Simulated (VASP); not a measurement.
# GaP (Cmcm) in VASP: a series of runs, part 2 of 2

VASP 6.6.1. The steps go on from the part before.

**5. Single point, r2SCAN**

This run uses another cell than the first one, of 18.49 Å³/atom.

Input file POSCAR:

```
GaP
1.0
    1.7488025761     -6.0260489160      0.0000000000
    1.7488025761      6.0260489160      0.0000000000
    0.0000000000      0.0000000000      3.5091509564
Ga P
2 2
Direct
    0.8355451762      0.1644548238      0.7500000000
    0.1644548238      0.8355451762      0.2500000000
    0.6274695689      0.3725304311      0.7500000000
    0.3725304311      0.6274695689      0.2500000000
```

Input file INCAR.step1:

```
PREC     = Accurate       # precision mode
ENCUT    = 520            # plane-wave cutoff, eV
ISMEAR   = 0              # smearing method
SIGMA    = 0.1            # smearing width, eV
LREAL    = False          # projectors in reciprocal space
LASPH    = True           # aspherical terms in the spheres
NELM     = 100            # most SCF steps
NBANDS   = 26             # bands
GGA      = PE             # functional
ALGO     = Normal         # electronic algorithm
EDIFF    = 1E-4           # SCF threshold, eV
LWAVE    = True           # write WAVECAR
LCHARG   = False          # write CHGCAR
```

Input file INCAR.step2:

```
PREC     = Accurate       # precision mode
ENCUT    = 520            # plane-wave cutoff, eV
EDIFF    = 1E-6           # SCF threshold, eV
ISMEAR   = 0              # smearing method
SIGMA    = 0.1            # smearing width, eV
LREAL    = False          # projectors in reciprocal space
LASPH    = True           # aspherical terms in the spheres
NELM     = 100            # most SCF steps
ALGO     = Normal         # electronic algorithm
ISIF     = 2              # what is computed and relaxed
LWAVE    = False          # write WAVECAR
LCHARG   = False          # write CHGCAR
METAGGA  = R2SCAN         # meta-GGA
LMIXTAU  = True         
NBANDS   = 26             # bands
ISTART   = 1
```

Input file KPOINTS:

```
regular mesh
0
Gamma
  14 14 14
```

Potentials or basis: VASP PAW PBE potentials, release 64 (Ga_d, P).

Run with:

```
$ cat potpaw_PBE.64/Ga_d/POTCAR potpaw_PBE.64/P/POTCAR > POTCAR
$ cp INCAR.step1 INCAR
$ mpirun -np 1 vasp_std > vasp.out
$ cp INCAR.step2 INCAR
$ mpirun -np 1 vasp_std > vasp.out
```

OUTCAR:

```text
PREC = Accurate
   ENCUT = 520
   EDIFF = 1E-6
   ISMEAR = 0
   LREAL = False
   LASPH = True
   NELM = 100
   ISIF = 2
   METAGGA = R2SCAN
   ISTART = 1

 ion  position               nearest neighbor table
   1  0.836  0.164  0.750-   3 2.51   4 2.52   4 2.52   4 2.52   4 2.52
   2  0.164  0.836  0.250-   4 2.51   3 2.52   3 2.52   3 2.52   3 2.52
   3  0.627  0.373  0.750-   1 2.51   2 2.52   2 2.52   2 2.52   2 2.52
   4  0.373  0.627  0.250-   2 2.51   1 2.52   1 2.52   1 2.52   1 2.52

[... 891 lines left out ...]
     25      11.4343      0.00000
     26      12.2796      0.00000

 [... further k-points ...]
[... 5 lines left out ...]
  --------------------------------------------------------------------------------------
  -------------------------------------------------------------------------------------
  Total       -0.0185677     -0.0555461     -0.0483439      0.0000000      0.0000000      0.0000000
  in kB       -0.4022193     -1.2032582     -1.0472419      0.0000000      0.0000000      0.0000000
  external PRESSURE =      -0.8842398 kB  Pullay stress =       0.0000000 kB

 VOLUME and BASIS-vectors are now :
 -----------------------------------------------------------------------------
  energy-cutoff  :      520.00
  volume of cell :       73.96
      direct lattice vectors                 reciprocal lattice vectors
     1.748802576 -6.026048916  0.000000000     0.285909917 -0.082973107  0.000000000
     1.748802576  6.026048916  0.000000000     0.285909917  0.082973107  0.000000000
     0.000000000  0.000000000  3.509150956     0.000000000  0.000000000  0.284969217

 POSITION                                       TOTAL-FORCE (eV/Angst)
 -----------------------------------------------------------------------------------
      1.74880     -4.04402      2.63186         0.000000      0.014095      0.000000
      1.74880      4.04402      0.87729         0.000000     -0.014095      0.000000
      1.74880     -1.53628      2.63186         0.000000     -0.012471     -0.000000
      1.74880      1.53628      0.87729         0.000000      0.012471     -0.000000
 -----------------------------------------------------------------------------------
    total drift:                               -0.000000     -0.000000     -0.000000

  FREE ENERGIE OF THE ION-ELECTRON SYSTEM (eV)
  ---------------------------------------------------
  free  energy   TOTEN  =       -40.5041374033 eV

  energy  without entropy=      -40.4949551450  energy(sigma->0) =      -40.49954627
```

OSZICAR.step1:

```text
N       E                     dE             d eps       ncg     rms          rms(c)
DAV:   1     0.242219029124E+03    0.24222E+03   -0.17233E+04 24174   0.211E+03
DAV:   2     0.114006193387E+02   -0.23082E+03   -0.22238E+03 25578   0.446E+02
DAV:   3    -0.157493314397E+02   -0.27150E+02   -0.26656E+02 29330   0.121E+02
DAV:   4    -0.166372586458E+02   -0.88793E+00   -0.88240E+00 28102   0.220E+01
DAV:   5    -0.166613376465E+02   -0.24079E-01   -0.24047E-01 31584   0.343E+00    0.560E+00
DAV:   6    -0.162601175431E+02    0.40122E+00   -0.74355E-01 33420   0.124E+01    0.316E+00
DAV:   7    -0.162396660810E+02    0.20451E-01   -0.23372E-01 29044   0.254E+00    0.134E+00
DAV:   8    -0.162403734668E+02   -0.70739E-03   -0.33081E-02 28602   0.197E+00    0.184E-01
DAV:   9    -0.162401498804E+02    0.22359E-03   -0.28231E-03 30932   0.797E-01    0.100E-01
DAV:  10    -0.162401917993E+02   -0.41919E-04   -0.36505E-04 26046   0.133E-01
   1 F= -.16240192E+02 E0= -.16235766E+02  d E =-.885118E-02
```

Wall time 1.9 h (1 thread of Oxide Virtual Turin-like, shared host); peak memory 0.78 GiB.

What came out:

```
Free energy            : -40.5041 eV
Pressure               : -0.1 GPa
Largest force          : 0.014 eV/Å
Band gap on the k mesh : zero (bands 18 and 19 overlap by 2.15 eV)
```

Forces on the atoms (eV/Å):
```
Ga   0.000  0.014  0.000
Ga   0.000 -0.014  0.000
P    0.000 -0.012  0.000
P    0.000  0.012  0.000
```

Levels at points of the mesh, in eV from the Fermi level:
```tsv
k point	band 14	band 15	band 16	band 17	band 18	band 19	band 20	band 21	band 22	band 23
(0.00, 0.00, 0.00)	-2.17	-1.86	-1.50	-0.71	-0.33	1.32	1.40	4.66	5.78	6.63
(0.50, 0.00, 0.00)	-7.22	-2.56	-1.56	0.35	0.70	3.68	3.83	4.01	4.13	4.31
(0.50, 0.50, 0.00)	-2.19	-2.10	-1.91	-0.78	-0.66	-0.30	1.62	4.52	5.88	6.19
(0.00, 0.00, 0.50)	-7.01	-2.87	-2.87	0.59	0.59	4.11	4.11	4.13	4.13	5.89
(0.50, 0.00, 0.50)	-5.74	-4.29	-4.29	-3.97	-3.97	-0.37	-0.37	4.07	4.07	7.06
(0.50, 0.50, 0.50)	-7.60	-1.17	-1.17	0.51	0.51	2.71	2.71	3.96	3.96	4.44
```

Caveat: the PAW data sets were made with another functional, which shifts forces and pressure a little.

**6. The runs side by side**

| cell | k mesh | gap on the mesh (eV) | pressure (GPa) | largest force (eV/Å) |
| --- | --- | --- | --- | --- |
| a = 6.474, b = 6.474, c = 3.462 Å, angles 90.0, 90.0, 148.6°, 4 atoms, atomic positions A | 6 × 6 × 4 | none | -0.2 | 0.02 |
| a = 6.291, b = 6.291, c = 3.492 Å, angles 90.0, 90.0, 147.7°, 4 atoms, atomic positions B | 6 × 6 × 6 | none | -0.1 | 0.01 |
| a = 5.564, b = 5.564, c = 3.917 Å, angles 90.0, 90.0, 138.5°, 4 atoms, atomic positions C | 6 × 6 × 6 | none | 1.2 | 0.54 |
| a = 6.275, b = 6.275, c = 3.509 Å, angles 90.0, 90.0, 147.6°, 4 atoms, atomic positions D | 14 × 14 × 14 | none | -0.1 | 0.01 |

Alike in all rows: task single point; level r2SCAN; potentials or basis VASP PAW PBE potentials, release 64 (Ga_d, P); no spin polarisation; cutoff (eV) 520; smearing gaussian 0.1 eV.

Caveats: some runs use coarse meshes; the PAW data sets were made with another functional, which shifts forces and pressure a little; the stress differs along the axes, from -1 to 4 GPa (at least some runs).

Total energies depend on the potentials used, so only differences within one code and one set of settings carry meaning.
